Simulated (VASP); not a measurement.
# SiO2 (I-42d) in VASP: further runs, part 2 of 2

VASP 6.6.1. The steps go on from the part before.

### 3 Single point, PBE

Contents of INCAR:

```
SYSTEM = SiO2
ALGO = Normal
EDIFF = 1E-6
ENCUT = 520
GGA = PE
ISIF = 2
ISMEAR = 0
LASPH = .TRUE.
LCHARG = .FALSE.
LREAL = .FALSE.
LWAVE = .FALSE.
NBANDS = 25
NELM = 100
PREC = Accurate
SIGMA = 0.05
```

Contents of KPOINTS:

```
k-points
0
G
  8 8 8
  0 0 0
```

Contents of POSCAR:

```
SiO2
1.0
   -2.7074450113      2.7074450113      3.1794203881
    2.7074450113     -2.7074450113      3.1794203881
    2.7074450113      2.7074450113     -3.1794203881
Si O
2 4
Direct
    0.0000000000      0.0000000000      0.0000000000
    0.7500000000      0.2500000000      0.5000000000
    0.9670112748      0.6250000000      0.8420112748
    0.3750000000      0.2170112748      0.3420112748
    0.7829887252      0.1250000000      0.1579887252
    0.8750000000      0.0329887252      0.6579887252
```

Potentials or basis: VASP PAW PBE potentials, release 64 (Si, O).

Command:

```sh
$ cat potpaw_PBE.64/Si/POTCAR potpaw_PBE.64/O/POTCAR > POTCAR
$ mpirun -np 1 vasp_std > vasp.out
```

OUTCAR:

```text
SYSTEM = SiO2
   EDIFF = 1E-6
   ENCUT = 520
   GGA = PE
   ISIF = 2
   ISMEAR = 0
   LASPH = .TRUE.
   LREAL = .FALSE.
   NELM = 100
   PREC = Accurate

 ion  position               nearest neighbor table
   1  0.000  0.000  0.000-   3 1.65   4 1.65   5 1.65   6 1.65   2 3.14   2 3.14   2 3.14   2 3.14

   2  0.750  0.250  0.500-   3 1.65   4 1.65   5 1.65   6 1.65   1 3.14   1 3.14   1 3.14   1 3.14

   3  0.967  0.625  0.842-   1 1.65   2 1.65
   4  0.375  0.217  0.342-   1 1.65   2 1.65
   5  0.783  0.125  0.158-   1 1.65   2 1.65
   6  0.875  0.033  0.658-   1 1.65   2 1.65

  LATTYP: Found a body centered tetragonal cell.
 ALAT       =     5.4148900226
 C/A-ratio  =     1.1743250093

  Lattice vectors:

 A1 = (  -2.7074450113,   2.7074450113,   3.1794203881)
 A2 = (   2.7074450113,  -2.7074450113,   3.1794203881)
 A3 = (   2.7074450113,   2.7074450113,  -3.1794203881)

Analysis of symmetry for initial positions (statically):
=====================================================================
 Subroutine PRICEL returns:
 Original cell was already a primitive cell.

 Routine SETGRP: Setting up the symmetry group for a
 body centered tetragonal supercell.

 Subroutine GETGRP returns: Found  8 space group operations
 (whereof  4 operations were pure point group operations)
 out of a pool of 16 trial point group operations.

The static configuration has the point symmetry S_4 .
 The point group associated with its full space group is D_2d.

Analysis of symmetry for dynamics (positions and initial velocities):
=====================================================================
 Subroutine PRICEL returns:
 Original cell was already a primitive cell.

 Routine SETGRP: Setting up the symmetry group for a
 body centered tetragonal supercell.

 Subroutine GETGRP returns: Found  8 space group operations
[... 133 lines left out ...]
  volume/ion in A,a.u.               =      15.54       104.85
  Fermi-wavevector in a.u.,A,eV,Ry     =   1.146258  2.166114 17.876798  1.313908
  Thomas-Fermi vector in A             =   2.282943
   LORBIT       =      0    0 simple, 1 ext, 2 COOP (PROOUT), +10 PAW based schemes
   GGA     = PE    functional components
   LHFCALC =     F    Hartree Fock is set to
   AEXX    =    0.0000 exact exchange contribution
   IVDW    =     0    specifies the selected vdW correction
   LEPSILON=     F    determine dielectric tensor
   LRPA    =     F    only Hartree local field effects (RPA)
 non-spin polarized calculation
 Gauss-broadening in eV      SIGMA  =   0.05
  energy-cutoff  :      520.00
  volume of cell :       93.22
 maximum number of plane-waves:      2544
 NGX is ok and might be reduce to    40

 number of electron      32.0000000 magnetization

 Free energy of the ion-electron system (eV)
  ---------------------------------------------------
  ext. energy  EPLUGINS =         0.00000000
  ---------------------------------------------------
  free energy    TOTEN  =       -47.05112842 eV

  energy without entropy =      -47.05112842  energy(sigma->0) =      -47.05112842

 E-fermi :  -0.3273     XC(G=0):  -8.0565

 val. band max:       -0.5568232077   @ k =   0.0000   0.0000   0.0000
 cond. band min:       4.7712557792   @ k =   0.0000   0.0000   0.0000
 fundamental gap:      5.3280789868
 Fermi energy:        -0.3273158045

 k-point     1 :       0.0000    0.0000    0.0000
  band No.  band energies     occupation
      1     -19.5471      2.00000
      2     -17.6941      2.00000
      3     -17.6941      2.00000
      4     -17.1959      2.00000
      5      -9.6403      2.00000
      6      -6.1275      2.00000
[... 661 lines left out ...]
     24      11.1738      0.00000
     25      12.9451      0.00000

 [... further k-points ...]

------------------------ aborting loop because EDIFF is reached ----------------------------------------

  FORCE on cell =-STRESS in cart. coord.  units (eV):
  Direction    XX          YY          ZZ          XY          YZ          ZX
  --------------------------------------------------------------------------------------
  -------------------------------------------------------------------------------------
  Total       -4.0635606     -4.0635606      1.6007820      0.0000000      0.0000000      0.0000000
  in kB      -69.8377254    -69.8377254     27.5115799      0.0000000      0.0000000      0.0000000
  external PRESSURE =     -37.3879569 kB  Pullay stress =       0.0000000 kB

 VOLUME and BASIS-vectors are now :
 -----------------------------------------------------------------------------
  energy-cutoff  :      520.00
  volume of cell :       93.22
      direct lattice vectors                 reciprocal lattice vectors
    -2.707445011  2.707445011  3.179420388     0.000000000  0.184675958  0.157261368
     2.707445011 -2.707445011  3.179420388     0.184675958  0.000000000  0.157261368
     2.707445011  2.707445011 -3.179420388     0.184675958  0.184675958  0.000000000

 POSITION                                       TOTAL-FORCE (eV/Angst)
 -----------------------------------------------------------------------------------
      0.00000      0.00000      0.00000         0.000000     -0.000000      0.000000
     -0.00000      2.70745      1.58971        -0.000000     -0.000000     -0.000000
      1.35372      3.20568      2.38457        -0.000000     -0.335664     -0.000000
      0.49823      1.35372      0.79486        -0.335664     -0.000000     -0.000000
     -1.35372      2.20921      2.38457         0.000000      0.335664      0.000000
     -0.49823      4.06117      0.79486         0.335664      0.000000      0.000000
 -----------------------------------------------------------------------------------
    total drift:                                0.000001      0.000001      0.000001

  FREE ENERGIE OF THE ION-ELECTRON SYSTEM (eV)
  ---------------------------------------------------
  free  energy   TOTEN  =       -47.0511284176 eV

  energy  without entropy=      -47.0511284176  energy(sigma->0) =      -47.05112842
```

OSZICAR:

```text
N       E                     dE             d eps       ncg     rms          rms(c)
DAV:   1     0.178889923437E+03    0.17889E+03   -0.16007E+04  2950   0.113E+03
DAV:   2    -0.405372424247E+02   -0.21943E+03   -0.21068E+03  4070   0.271E+02
DAV:   3    -0.532581823951E+02   -0.12721E+02   -0.12662E+02  3881   0.671E+01
DAV:   4    -0.533885303344E+02   -0.13035E+00   -0.13028E+00  3491   0.781E+00
DAV:   5    -0.533901556493E+02   -0.16253E-02   -0.16250E-02  3807   0.857E-01    0.196E+01
DAV:   6    -0.470430703994E+02    0.63471E+01   -0.20316E+01  3300   0.283E+01    0.945E+00
DAV:   7    -0.470522607557E+02   -0.91904E-02   -0.58380E-01  3759   0.435E+00    0.343E+00
DAV:   8    -0.470442066236E+02    0.80541E-02   -0.30948E-02  3610   0.151E+00    0.133E+00
DAV:   9    -0.470496755949E+02   -0.54690E-02   -0.20771E-02  3406   0.109E+00    0.291E-01
DAV:  10    -0.470512005766E+02   -0.15250E-02   -0.22844E-03  3055   0.281E-01    0.838E-02
DAV:  11    -0.470511220629E+02    0.78514E-04   -0.55297E-04  3779   0.159E-01    0.213E-02
DAV:  12    -0.470511266899E+02   -0.46270E-05   -0.19360E-05  3304   0.296E-02    0.147E-02
DAV:  13    -0.470511283292E+02   -0.16393E-05   -0.24223E-06  2854   0.118E-02    0.299E-03
DAV:  14    -0.470511284176E+02   -0.88409E-07   -0.33383E-07  2822   0.399E-03
   1 F= -.47051128E+02 E0= -.47051128E+02  d E =-.858636E-13
```

Run time: 1.8 min. Hardware: 1 thread of Intel Xeon Platinum 8488C (Sapphire Rapids), shared host; peak memory 0.28 GiB.

Results:

* Free energy: -47.0511 eV
* Pressure: -3.7 GPa
* Largest force: 0.336 eV/Å
* Band gap on the k mesh: 5.33 eV

Forces on the atoms (eV/Å):
```
Si   0.000  0.000  0.000
Si   0.000  0.000  0.000
O    0.000 -0.336  0.000
O   -0.336  0.000  0.000
O    0.000  0.336  0.000
O    0.336  0.000  0.000
```

Caveat: the stress differs along the axes, from -7 to 3 GPa. A k mesh can miss the band edges.

### 4 Single point, PBE

Contents of INCAR:

```
SYSTEM = SiO2
PREC     = Accurate       ! precision mode
ENCUT    = 520            ! plane-wave cutoff, eV
EDIFF    = 1E-7           ! SCF threshold, eV
ISMEAR   = 0              ! smearing method
SIGMA    = 0.05           ! smearing width, eV
LREAL    = .False.        ! projectors in reciprocal space
LASPH    = .True.         ! aspherical terms in the spheres
NELM     = 100            ! most SCF steps
ALGO     = Normal         ! electronic algorithm
ISIF     = 2              ! what is computed and relaxed
LWAVE    = .False.        ! write WAVECAR
LCHARG   = .False.        ! write CHGCAR
GGA      = PE             ! functional
NBANDS   = 25             ! bands
```

Contents of KPOINTS:

```
regular mesh
0
Gamma
  8 8 8
  0 0 0
```

Changes to POSCAR since step 3:

```diff
@@ -2,5 +2,5 @@
 1.0
-   -2.7074450113      2.7074450113      3.1794203881
-    2.7074450113     -2.7074450113      3.1794203881
-    2.7074450113      2.7074450113     -3.1794203881
+   -2.3029005827      2.3029005827      4.3945748410
+    2.3029005827     -2.3029005827      4.3945748410
+    2.3029005827      2.3029005827     -4.3945748410
 Si O
```

Potentials or basis: VASP PAW PBE potentials, release 64 (Si, O).

Command:

```sh
$ cat potpaw_PBE.64/Si/POTCAR potpaw_PBE.64/O/POTCAR > POTCAR
$ mpirun -np 1 vasp_std > vasp.out
```

OUTCAR:

```text
SYSTEM = SiO2
   PREC = Accurate
   ENCUT = 520
   EDIFF = 1E-7
   ISMEAR = 0
   LREAL = .False.
   LASPH = .True.
   NELM = 100
   ISIF = 2
   GGA = PE

 ion  position               nearest neighbor table
   1  0.000  0.000  0.000-   3 1.65   4 1.65   5 1.65   6 1.65
   2  0.750  0.250  0.500-   3 1.65   4 1.65   5 1.65   6 1.65
   3  0.967  0.625  0.842-   1 1.65   2 1.65
   4  0.375  0.217  0.342-   1 1.65   2 1.65
   5  0.783  0.125  0.158-   1 1.65   2 1.65
   6  0.875  0.033  0.658-   1 1.65   2 1.65

  LATTYP: Found a body centered tetragonal cell.
 ALAT       =     4.6058011654
 C/A-ratio  =     1.9082781402

  Lattice vectors:

 A1 = (  -2.3029005827,   2.3029005827,   4.3945748410)
 A2 = (   2.3029005827,  -2.3029005827,   4.3945748410)
 A3 = (   2.3029005827,   2.3029005827,  -4.3945748410)

Analysis of symmetry for initial positions (statically):
=====================================================================
 Subroutine PRICEL returns:
 Original cell was already a primitive cell.
[... 182 lines left out ...]

 val. band max:       -0.0319946499   @ k =   0.0000   0.0000   0.0000
 cond. band min:       4.5211827023   @ k =   0.0000   0.0000   0.0000
 fundamental gap:      4.5531773522
 Fermi energy:         0.2037505443

 k-point     1 :       0.0000    0.0000    0.0000
  band No.  band energies     occupation
      1     -19.4735      2.00000
      2     -17.9361      2.00000
      3     -17.1672      2.00000
      4     -17.1672      2.00000
      5      -9.7891      2.00000
      6      -6.2038      2.00000
[... 661 lines left out ...]
     24      11.3341      0.00000
     25      12.1803      0.00000

 [... further k-points ...]

------------------------ aborting loop because EDIFF is reached ----------------------------------------

  FORCE on cell =-STRESS in cart. coord.  units (eV):
  Direction    XX          YY          ZZ          XY          YZ          ZX
  --------------------------------------------------------------------------------------
  -------------------------------------------------------------------------------------
  Total        1.8506692      1.8506692    -11.5972351      0.0000000      0.0000000      0.0000000
  in kB       31.8062259     31.8062259   -199.3140017      0.0000000      0.0000000      0.0000000
  external PRESSURE =     -45.2338500 kB  Pullay stress =       0.0000000 kB

 VOLUME and BASIS-vectors are now :
 -----------------------------------------------------------------------------
  energy-cutoff  :      520.00
  volume of cell :       93.22
      direct lattice vectors                 reciprocal lattice vectors
    -2.302900583  2.302900583  4.394574841     0.000000000  0.217117493  0.113776649
     2.302900583 -2.302900583  4.394574841     0.217117493  0.000000000  0.113776649
     2.302900583  2.302900583 -4.394574841     0.217117493  0.217117493  0.000000000

 POSITION                                       TOTAL-FORCE (eV/Angst)
 -----------------------------------------------------------------------------------
      0.00000      0.00000      0.00000        -0.000000      0.000000     -0.000000
     -0.00000      2.30290      2.19729        -0.000000      0.000000      0.000000
      1.15145      2.72669      3.29593        -0.000000      0.259613      0.000000
      0.42379      1.15145      1.09864         0.259613      0.000000      0.000000
     -1.15145      1.87911      3.29593        -0.000000     -0.259613      0.000000
     -0.42379      3.45435      1.09864        -0.259613      0.000000      0.000000
 -----------------------------------------------------------------------------------
    total drift:                                0.000001      0.000001      0.000001

  FREE ENERGIE OF THE ION-ELECTRON SYSTEM (eV)
  ---------------------------------------------------
  free  energy   TOTEN  =       -46.4941205510 eV

  energy  without entropy=      -46.4941205510  energy(sigma->0) =      -46.49412055
```

stdout:

```text
POSCAR found type information on POSCAR SiO
 POSCAR found :  2 types and       6 ions
 scaLAPACK will be used
 LDA part: xc-table for (Slater+PW92), standard interpolation
 POSCAR, INCAR and KPOINTS ok, starting setup
 FFT: planning ... GRIDC
 FFT: planning ... GRID_SOFT
 FFT: planning ... GRID
 WAVECAR not read
 entering main loop
```

It took 2.1 min on 1 thread of Intel Xeon Platinum 8488C (Sapphire Rapids), shared host; peak memory 0.3 GiB.

What came out:

```
Free energy            : -46.4941 eV
Pressure               : -4.5 GPa
Largest force          : 0.260 eV/Å
Band gap on the k mesh : 4.55 eV
```

Forces in eV/Å, atoms in the order of the input:
```
Si   0.000  0.000  0.000
Si   0.000  0.000  0.000
O    0.000  0.260  0.000
O    0.260  0.000  0.000
O    0.000 -0.260  0.000
O   -0.260  0.000  0.000
```

Levels at points of the mesh, in eV from the valence-band top:
```csv
k point,band 14,band 15,band 16,band 17,band 18,band 19
"(0.00, 0.00, 0.00)",-1.23,0.00,0.00,4.55,7.91,8.65
"(0.50, 0.00, 0.00)",-1.07,-0.94,-0.07,6.53,7.83,8.99
"(0.50, 0.50, 0.00)",-1.19,-0.78,-0.78,7.67,7.67,8.74
"(0.50, 0.50, 0.50)",-1.72,-0.06,-0.06,7.50,7.50,9.38
```

Caveat: the stress differs along the axes, from -20 to 3 GPa.

### 5 Overview

```tsv
cell	gap on the mesh (eV)	pressure (GPa)	largest force (eV/Å)
a = 5.173 Å, angles 122.9, 122.9, 85.1°, 6 atoms	5.67	0.0	0.04
a = 4.977 Å, angles 114.1, 114.1, 100.6°, 6 atoms	5.33	-3.7	0.34
a = 5.470 Å, angles 130.2, 130.2, 73.1°, 6 atoms	4.55	-4.5	0.26
```

Alike in all rows: task single point; level PBE; potentials or basis VASP PAW PBE potentials, release 64 (Si, O); no spin polarisation; k mesh 8 × 8 × 8; cutoff (eV) 520; smearing gaussian 0.05 eV.

Caveats: the stress differs along the axes, from -7 to 3 GPa (at least some runs); the stress differs along the axes, from -20 to 3 GPa (at least some runs).

Absolute energies hang on the potentials; compare differences alone.
